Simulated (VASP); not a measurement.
Set up this calculation in VASP 6.6.1, as the native input.

| Item | Value |
| --- | --- |
| Task | single point |
| Functional | r2SCAN |
| Potentials or basis | VASP PAW PBE potentials, release 64 (Ga_d, Ge_d) |
| Cutoff | 550 eV |
| k mesh | 11 × 11 × 11 |
| Occupations | fermi-dirac, width 0.1 eV |
| Spin | no spin polarisation |
| Dipole correction | no |
| Further INCAR settings | ALGO = Normal; EDIFF = 1e-06; NBANDS = 20 |

The system is GaGe.

```xyz
2
Lattice="0.0000 2.7695 2.7695 2.7695 0.0000 2.7695 2.7695 2.7695 0.0000" Properties=species:S:1:pos:R:3 pbc="T T T"
Ga    0.0000    0.0000    0.0000
Ge    1.3848    1.3848    1.3848
```

One way to write it, as run:

POSCAR

```
GaGe
1.0
    0.0000000000      2.7695310000      2.7695310000
    2.7695310000      0.0000000000      2.7695310000
    2.7695310000      2.7695310000      0.0000000000
Ga Ge
1 1
Direct
    0.0000000000      0.0000000000      0.0000000000
    0.2500000000      0.2500000000      0.2500000000
```

INCAR.step1

```
SYSTEM = GaGe
ALGO = Normal
EDIFF = 1E-5
ENCUT = 550
GGA = PE
GGA_COMPAT = .False.
ISMEAR = -1
LASPH = .True.
LCHARG = .False.
LREAL = .False.
LWAVE = .True.
NBANDS = 20
NELM = 120
PREC = Accurate
SIGMA = 0.1
```

INCAR.step2

```
SYSTEM = GaGe
ALGO = Normal
EDIFF = 1E-6
ENCUT = 550
GGA_COMPAT = .False.
ISIF = 2
ISMEAR = -1
ISTART = 1
LASPH = .True.
LCHARG = .True.
LELF = .True.
LMIXTAU = .True.
LREAL = .False.
LVHAR = .True.
LWAVE = .False.
METAGGA = R2SCAN
NBANDS = 20
NELM = 120
PREC = Accurate
SIGMA = 0.1
```

KPOINTS

```
k-points
0
Gamma
  11 11 11
  0 0 0
```

Potentials or basis: VASP PAW PBE potentials, release 64 (Ga_d, Ge_d).

Command:

```bash
$ cat potpaw_PBE.64/Ga_d/POTCAR potpaw_PBE.64/Ge_d/POTCAR > POTCAR
$ cp INCAR.step1 INCAR
$ mpirun -np 1 vasp_std > vasp.out
$ cp INCAR.step2 INCAR
$ mpirun -np 1 vasp_std > vasp.out
```

Results of the run:

```json
{
 "Pressure": "6.8 GPa",
 "Band gap on the k mesh": "zero (an odd number of electrons rules out a gap without spin polarisation)"
}
```

Caveat: the cell stands under pressure; the PAW data sets were made with another functional, which shifts forces and pressure a little; an odd number of electrons without spin polarisation forces a metal; a magnetic or distorted state may lie lower.

Wall time 2.6 min on 1 thread of Intel(R) Xeon(R) Processor (Emerald Rapids), on a shared host, peak memory 0.2 GiB.
